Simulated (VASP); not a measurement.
# InGa3N4 (P-4m2) in VASP: notebook

Runs on InGa3N4. Level: PBE. Tasks: relaxation of shape and atoms at fixed volume, single point.

All numbers are computed with VASP 6.6.1; they aren't measurements. Logs are shortened: lines on timing, memory, paths and dates and some standing lists are left out, and cuts for length are marked.

## Step 1: The cell of the first run

Symmetry: P-4m2, No. 115, tetragonal system. Conventional cell: a = 3.155 Å, b = 3.155 Å, c = 9.017 Å, α = 90.00°, β = 90.00°, γ = 90.00°. Within 2.7 Å of In (site symmetry -4m2) lie 4 N at 2.07 Å. Within 2.5 Å of Ga (site symmetry 2mm) lie 4 N at 1.89 to 1.90 Å. Within 2.5 Å of Ga (site symmetry -4m2) lie 4 N at 1.90 Å. N (site symmetry 2mm) has 2 Ga at 1.89 Å and 2 In at 2.07 Å within 2.5 Å. Within 2.5 Å of N (site symmetry 2mm) lie 4 Ga at 1.90 Å.

## Step 2: Relaxation of shape and atoms at fixed volume, PBE (11.22 Å³/atom)

Input file INCAR:

```
SYSTEM = InGa3N4
PREC = Accurate
ENCUT = 600
EDIFF = 1E-7
ISMEAR = 0
SIGMA = 0.02
LREAL = .False.
LASPH = .True.
NELM = 120
ALGO = Normal
ISIF = 4
LWAVE = .False.
LCHARG = .False.
GGA = PE
IBRION = 2
NSW = 50
EDIFFG = -0.01
GGA_COMPAT = .False.
NELMIN = 4
```

Input file KPOINTS:

```
Automatic mesh
0
Gamma
  8 8 4
  0 0 0
```

Input file POSCAR:

```
InGa3N4
1.0
    3.1546834397      0.0000000000      0.0000000000
    0.0000000000      3.1546834397      0.0000000000
    0.0000000000      0.0000000000      9.0169352083
In Ga N
1 3 4
Direct
    0.0000000000      0.0000000000      0.0000000000
    0.5000000000      0.5000000000      0.2645990233
    0.0000000000      0.0000000000      0.5000000000
    0.5000000000      0.5000000000      0.7354009767
    0.5000000000      0.0000000000      0.1481636475
    0.0000000000      0.5000000000      0.3823977838
    0.5000000000      0.0000000000      0.6176022162
    0.0000000000      0.5000000000      0.8518363525
```

Potentials or basis: VASP PAW PBE potentials, release 64 (In_d, Ga_d, N).

Started as:

```console
$ cat potpaw_PBE.64/In_d/POTCAR potpaw_PBE.64/Ga_d/POTCAR potpaw_PBE.64/N/POTCAR > POTCAR
$ mpirun -np 1 vasp_std > vasp.out
```

OUTCAR:

```text
SYSTEM = InGa3N4
   PREC = Accurate
   ENCUT = 600
   EDIFF = 1E-7
   ISMEAR = 0
   LREAL = .False.
   LASPH = .True.
   NELM = 120
   ISIF = 4
   GGA = PE
   IBRION = 2
   NSW = 50
   EDIFFG = -0.01
   NELMIN = 4

 ion  position               nearest neighbor table
   1  0.000  0.000  0.000-   5 2.07   8 2.07   8 2.07   5 2.07   2 3.27   4 3.27   2 3.27   2 3.27
                             4 3.27   4 3.27   2 3.27   4 3.27
   2  0.500  0.500  0.265-   5 1.89   5 1.89   6 1.90   6 1.90   1 3.27   1 3.27   1 3.27   1 3.27

   3  0.000  0.000  0.500-   6 1.90   7 1.90   6 1.90   7 1.90
   4  0.500  0.500  0.735-   8 1.89   8 1.89   7 1.90   7 1.90   1 3.27   1 3.27   1 3.27   1 3.27

   5  0.500  0.000  0.148-   2 1.89   2 1.89   1 2.07   1 2.07
   6  0.000  0.500  0.382-   3 1.90   3 1.90   2 1.90   2 1.90
   7  0.500  0.000  0.618-   3 1.90   3 1.90   4 1.90   4 1.90
   8  0.000  0.500  0.852-   4 1.89   4 1.89   1 2.07   1 2.07

  LATTYP: Found a simple tetragonal cell.
 ALAT       =     3.1546834397
 C/A-ratio  =     2.8582694209

  Lattice vectors:

 A1 = (   3.1546834397,   0.0000000000,   0.0000000000)
 A2 = (   0.0000000000,   3.1546834397,   0.0000000000)
 A3 = (   0.0000000000,   0.0000000000,   9.0169352083)

Analysis of symmetry for initial positions (statically):
=====================================================================
 Subroutine PRICEL returns:
 Original cell was already a primitive cell.

 Routine SETGRP: Setting up the symmetry group for a
 simple tetragonal supercell.

 Subroutine GETGRP returns: Found  8 space group operations
 (whereof  8 operations were pure point group operations)
 out of a pool of 16 trial point group operations.

The static configuration has the point symmetry D_2d.

Analysis of symmetry for dynamics (positions and initial velocities):
=====================================================================
 Subroutine PRICEL returns:
 Original cell was already a primitive cell.

 Routine SETGRP: Setting up the symmetry group for a
 simple tetragonal supercell.

 Subroutine GETGRP returns: Found  8 space group operations
 (whereof  8 operations were pure point group operations)
 out of a pool of 16 trial point group operations.

The dynamic configuration has the point symmetry D_2d.
[... 115 lines left out ...]
   IBRION =      2    ionic relax: 0-MD 1-quasi-New 2-CG
   NFREE  =      1    steps in history (QN), initial steepest desc. (CG)
   ISIF   =      4    stress and relaxation
   ISYM   =      2    0-nonsym 1-usesym 2-fastsym
   POTIM  = 0.5000    time-step for ionic-motion
   TEBEG  =    0.0;   TEEND  =   0.0 temperature during run
   PSTRESS=    0.0 pullay stress
   NELECT =      72.0000    total number of electrons
   NUPDOWN=      -1.0000    fix difference up-down
   EMIN   =  10.00;   EMAX   =-10.00  energy-range for DOS
   EFERMI =   0.00;   METHOD = LEGACY
   ISMEAR =     0;   SIGMA  =   0.02  broadening in eV -4-tet -1-fermi 0-gaus
   EFERMI_NEDOS =   21; number of points for ismear=-14 and -15
   IALGO  =     38    algorithm
   IMIX   =      4    mixing-type and parameters
     AMIX     =   0.40;   BMIX     =  1.00
     AMIX_MAG =   1.60;   BMIX_MAG =  1.00
  volume/ion in A,a.u.               =      11.22        75.70
  Fermi-wavevector in a.u.,A,eV,Ry     =   1.521232  2.874712 31.485884  2.314147
  Thomas-Fermi vector in A             =   2.629975
   LORBIT       =      0    0 simple, 1 ext, 2 COOP (PROOUT), +10 PAW based schemes
   GGA     = PE    functional components
   LHFCALC =     F    Hartree Fock is set to
   AEXX    =    0.0000 exact exchange contribution
   IVDW    =     0    specifies the selected vdW correction
   LEPSILON=     F    determine dielectric tensor
   LRPA    =     F    only Hartree local field effects (RPA)
 conjugate gradient relaxation of ions
 non-spin polarized calculation
 Gauss-broadening in eV      SIGMA  =   0.02
  energy-cutoff  :      600.00
  volume of cell :       89.74
 maximum number of plane-waves:      3018
 NGX is ok and might be reduce to    28
   NGX = 13   NGY = 13   NGZ = 37

--------------------------------------- Ionic step        1  -------------------------------------------

 number of electron      72.0000016 magnetization

 Free energy of the ion-electron system (eV)
  ---------------------------------------------------
  ext. energy  EPLUGINS =         0.00000000
  ---------------------------------------------------
  free energy    TOTEN  =       -45.95406959 eV

  energy without entropy =      -45.95406959  energy(sigma->0) =      -45.95406959

------------------------ aborting loop because EDIFF is reached ----------------------------------------

  FORCE on cell =-STRESS in cart. coord.  units (eV):
  Direction    XX          YY          ZZ          XY          YZ          ZX
  --------------------------------------------------------------------------------------
  -------------------------------------------------------------------------------------
  Total       14.8534047     14.8534047     14.9764026      0.0000000      0.0000000      0.0000000
  in kB      265.1954549    265.1954549    267.3914808      0.0000000      0.0000000      0.0000000
  external PRESSURE =     265.9274635 kB  Pullay stress =       0.0000000 kB
[... 197 lines left out ...]
--------------------------------------- Ionic step        6  -------------------------------------------

 number of electron      72.0000018 magnetization

 Free energy of the ion-electron system (eV)
  ---------------------------------------------------
  ext. energy  EPLUGINS =         0.00000000
  ---------------------------------------------------
  free energy    TOTEN  =       -45.95443660 eV

  energy without entropy =      -45.95443660  energy(sigma->0) =      -45.95443660

 E-fermi :   7.1562     XC(G=0): -11.9506

 val. band max:        7.0101576454   @ k =   0.0000   0.0000   0.0000
 cond. band min:       8.3421743861   @ k =   0.0000   0.0000   0.0000
 fundamental gap:      1.3320167406
 Fermi energy:         7.1561658489

 k-point     1 :       0.0000    0.0000    0.0000
  band No.  band energies     occupation
      1      -9.5777      2.00000
      2      -8.9501      2.00000
      3      -8.6288      2.00000
      4      -8.4031      2.00000
      5      -6.7731      2.00000
      6      -6.6582      2.00000
[... 1093 lines left out ...]
     42      14.5500      0.00000
     43      14.8565      0.00000

 [... further k-points ...]

------------------------ aborting loop because EDIFF is reached ----------------------------------------

  FORCE on cell =-STRESS in cart. coord.  units (eV):
  Direction    XX          YY          ZZ          XY          YZ          ZX
  --------------------------------------------------------------------------------------
  -------------------------------------------------------------------------------------
  Total       14.8794730     14.8794730     14.8877661      0.0000000     -0.0000000      0.0000000
  in kB      265.6608831    265.6608831    265.8089486      0.0000000     -0.0000000      0.0000000
  external PRESSURE =     265.7102383 kB  Pullay stress =       0.0000000 kB
[... 23 lines left out ...]
  FREE ENERGIE OF THE ION-ELECTRON SYSTEM (eV)
  ---------------------------------------------------
  free  energy   TOTEN  =       -45.9544366012 eV

  energy  without entropy=      -45.9544366012  energy(sigma->0) =      -45.95443660

 reached required accuracy - stopping structural energy minimisation
```

CONTCAR:

```text
InGa3N4
   1.00000000000000
     3.1531255860129495    0.0000000000000000   -0.0000000000000000
     0.0000000000000000    3.1531255860129495    0.0000000000000000
     0.0000000000000000    0.0000000000000000    9.0258473403855159
  In              Ga              N
     1     3     4
Direct
     0.0000000000000000    0.0000000000000000    1.0000000000000000
     0.5000000000000000    0.5000000000000000    0.2648417629658518
     0.0000000000000000    0.0000000000000000    0.5000000000000000
     0.5000000000000000    0.5000000000000000    0.7351582370341482
     0.5000000000000000    0.0000000000000000    0.1486027615127527
     0.0000000000000000    0.5000000000000000    0.3825114082040789
     0.5000000000000000    0.0000000000000000    0.6174885917959211
     0.0000000000000000    0.5000000000000000    0.8513972384872474

  0.00000000E+00  0.00000000E+00  0.00000000E+00
  0.00000000E+00  0.00000000E+00  0.00000000E+00
  0.00000000E+00  0.00000000E+00  0.00000000E+00
  0.00000000E+00  0.00000000E+00  0.00000000E+00
  0.00000000E+00  0.00000000E+00  0.00000000E+00
  0.00000000E+00  0.00000000E+00  0.00000000E+00
  0.00000000E+00  0.00000000E+00  0.00000000E+00
  0.00000000E+00  0.00000000E+00  0.00000000E+00
```

Wall time 24 min (1 thread of Intel Xeon 8259CL, shared host); peak memory 0.36 GiB.

What came out:

| Item | Value |
| --- | --- |
| Free energy | -45.9544 eV |
| Energy gained by relaxing | 0.0 meV/atom |
| Ionic steps | 6 |
| Pressure after relaxing | 26.6 GPa |
| Band gap on the k mesh | 1.33 eV |

The path:
```
step  energy change (eV)  largest force (eV/Å)  pressure (GPa)  volume (Å³)
   1              0.0000                0.0814           26.59        89.74
   2             -0.0003                0.0433           26.58        89.74
   3             -0.0003                0.0355           26.57        89.74
   4             -0.0003                0.0210           26.56        89.74
   5             -0.0003                0.0210           26.57        89.74
   6             -0.0004                0.0019           26.57        89.74
```

Final structure:
```cif
data_structure
_symmetry_space_group_name_H-M 'P 1'
_symmetry_Int_Tables_number 1
_cell_length_a 3.1531
_cell_length_b 3.1531
_cell_length_c 9.0258
_cell_angle_alpha 90.000
_cell_angle_beta 90.000
_cell_angle_gamma 90.000
_cell_volume 89.74
loop_
_atom_site_label
_atom_site_type_symbol
_atom_site_fract_x
_atom_site_fract_y
_atom_site_fract_z
_atom_site_occupancy
In1 In 0.00000 0.00000 0.00000 1
Ga1 Ga 0.50000 0.50000 0.26484 1
Ga2 Ga 0.00000 0.00000 0.50000 1
Ga3 Ga 0.50000 0.50000 0.73516 1
N1 N 0.50000 0.00000 0.14860 1
N2 N 0.00000 0.50000 0.38251 1
N3 N 0.50000 0.00000 0.61749 1
N4 N 0.00000 0.50000 0.85140 1
```

Levels at points of the mesh, in eV from the valence-band top:
```tsv
k point	band 33	band 34	band 35	band 36	band 37	band 38	band 39	band 40
(0.00, 0.00, 0.00)	-1.42	-0.25	0.00	0.00	1.33	3.34	4.31	4.52
(0.50, 0.00, 0.00)	-1.39	-1.15	-1.13	-0.50	4.20	4.42	6.37	6.50
(0.50, 0.50, 0.00)	-3.20	-2.99	-2.99	-2.78	3.15	3.15	6.14	6.14
(0.00, 0.00, 0.50)	-0.73	-0.73	-0.33	-0.33	2.47	3.20	3.70	4.22
(0.50, 0.00, 0.50)	-1.44	-1.40	-1.38	-0.51	4.66	4.82	5.78	5.92
(0.50, 0.50, 0.50)	-3.48	-3.43	-3.32	-3.22	4.15	4.15	4.69	4.69
```

Caveat: spin-orbit coupling is left out, which moves the levels of the heavy elements.

(Part 1 of 2 ends here.)
